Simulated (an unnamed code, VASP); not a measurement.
**In: VASP beside the unnamed code**

```xyz
8
Lattice="-0.0045 0.0019 3.4281 6.3243 0.2724 -0.0030 0.4911 10.1390 -0.0079" Properties=species:S:1:pos:R:3 pbc="T T T"
In    3.1545    0.1417    0.7367
In    6.5659    5.3456    0.7317
In    4.8681    2.7331    0.1169
In    1.9531    7.6666    0.1145
In    1.7011    2.6079   -0.9837
In    5.1101    7.8143   -0.9911
In    6.3249    0.2692    1.8332
In    3.4127    5.2026    1.8310
```

Change from the starting cell: cell x2, atoms moved at random (sigma 0.15 Å) and cell strained at random (1.5 %), then relaxed without symmetry.

Alike in both runs: functional PBE; k mesh 6 × 4 × 2; occupations gaussian, width 0.2 eV; no spin polarisation.

The unnamed code relaxed the structure, and its values are those at the end. VASP's run is a single point on that final structure, the one shown.

```csv
,VASP,unnamed code
version,VASP 6.6.1,unnamed code
potentials or method,"VASP PAW PBE potentials, release 64 (In_d)","scalar-relativistic, plane waves, PAW"
plane-wave cutoff (eV),520,420
valence electrons in the cell,104,104
```

|  | VASP | unnamed code | unnamed code less VASP |
| --- | --- | --- | --- |
| gap on the k mesh at the Fermi level (eV) | none | none | - |
| pressure (GPa) | -0.1 | 0.0 | +0.06 |

A gap of «none» marks a metal or a gap that the smearing closes. The functional is the same, so the differences come from potentials, cutoffs and numerics.

Run times:

- unnamed code: 115 s of wall time on 1 thread of an AMD EPYC 9R45 (Zen 5), started by `dft run input.yaml --threads 1 --pin off --max-ram 2560MiB --backend cpu --events-out ev --progress --plain --runs-dir out`.

Each time is that of a single run on a host shared with other jobs, which can slow it. The unnamed code's time covers its whole relaxation, of 13 steps. The unnamed code was a development build. These times show the scale of the cost.
